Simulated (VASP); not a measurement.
Here is a VASP 6.6.1 calculation.

The input POSCAR:

```
MgSi
1.0
    2.9083940000      0.0000000000      0.0000000000
    0.0000000000      2.9083940000      0.0000000000
    0.0000000000      0.0000000000      4.1034270000
Mg Si
1 1
Direct
    0.0687664739      0.0000000000      0.0000000000
    0.5000000000      0.5000000000      0.5000000000
```

INCAR.step1

```
PREC = Accurate ; ENCUT = 520
ISMEAR = -1 ; SIGMA = 0.1
LREAL = False ; LASPH = True
NELM = 80 ; NBANDS = 10
GGA = PE ; ALGO = Normal
EDIFF = 1E-4 ; LWAVE = True
LCHARG = False
```

File INCAR.step2:

```
PREC = Accurate ; ENCUT = 520
EDIFF = 1E-6 ; ISMEAR = -1
SIGMA = 0.1 ; LREAL = False
LASPH = True ; NELM = 80
ALGO = Normal ; ISIF = 2
LWAVE = False ; LCHARG = True
METAGGA = R2SCAN ; LMIXTAU = True
LELF = True ; LVHAR = True
NBANDS = 10 ; ISTART = 1
```

File KPOINTS:

```
Automatic mesh
0
Gamma
  9 9 7
```

Potentials or basis: VASP PAW PBE potentials, release 64 (Mg, Si).

Command:

```console
$ cat potpaw_PBE.64/Mg/POTCAR potpaw_PBE.64/Si/POTCAR > POTCAR
$ cp INCAR.step1 INCAR
$ mpirun -np 1 vasp_std > vasp.out
$ cp INCAR.step2 INCAR
$ mpirun -np 1 vasp_std > vasp.out
```

Task: Estimate the largest force.

Result: 0.340 eV/Å.

Task: Predict the pressure.

Result: -0.9 GPa.

Forces in eV/Å, atoms in the order of the input:
```
Mg  -0.340  0.000  0.000
Si   0.340  0.000  0.000
```

Caveat: the PAW data sets were made with another functional, which shifts forces and pressure a little.

The r2SCAN single point behind this (2 atoms in its input) took 53 s (wall time) on one MPI rank of Intel Xeon Platinum 8488C (Sapphire Rapids). The host was shared with other jobs.
